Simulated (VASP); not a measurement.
Write the native input for VASP 6.6.1 that does the following.

* Task: single point
* Functional: LDA
* Potentials or basis: VASP PAW LDA potentials, release 64 (Au)
* Cutoff: 500 eV
* k mesh: 18 × 18 × 18
* Occupations: gaussian, width 0.1 eV
* Spin: no spin polarisation
* Dipole correction: no
* Further INCAR settings: ALGO = Normal; EDIFF = 1e-06; NBANDS = 12

The structure of Au lies in POSCAR:

```
Au
1.0
    0.0000000000      1.9828185865      1.9828185865
    1.9828185865      0.0000000000      1.9828185865
    1.9828185865      1.9828185865      0.0000000000
Au
1
Direct
    0.0000000000      0.0000000000      0.0000000000
```

The input as run:

INCAR

```
ALGO     = Normal         # electronic algorithm
EDIFF    = 1E-6           # SCF threshold, eV
ENCUT    = 500            # plane-wave cutoff, eV
GGA      = CA             # functional
GGA_COMPAT= False        
ISIF     = 2              # what is computed and relaxed
ISMEAR   = 0              # smearing method
LASPH    = True           # aspherical terms in the spheres
LCHARG   = True           # write CHGCAR
LELF     = True           # ELF
LREAL    = False          # projectors in reciprocal space
LVHAR    = True         
LWAVE    = False          # write WAVECAR
NBANDS   = 12             # bands
NELM     = 120            # most SCF steps
PREC     = Accurate       # precision mode
SIGMA    = 0.1            # smearing width, eV
```

KPOINTS

```
k-points
0
Gamma
  18 18 18
```

Potentials or basis: VASP PAW LDA potentials, release 64 (Au).

Launch:

```bash
$ cat potpaw_LDA.64/Au/POTCAR > POTCAR
$ mpirun -np 1 vasp_std > vasp.out
```

It gave:

```yaml
Pressure: 15.0 GPa
Band_gap_on_the_k_mesh: zero (an odd number of electrons rules out a gap without spin polarisation)
```

Caveat: the cell stands under pressure; spin-orbit coupling is left out, which moves the levels of the heavy elements.

It took 23 s on 1 thread of Intel(R) Xeon(R) Processor (Emerald Rapids), on a shared host, peak memory 0.14 GiB.
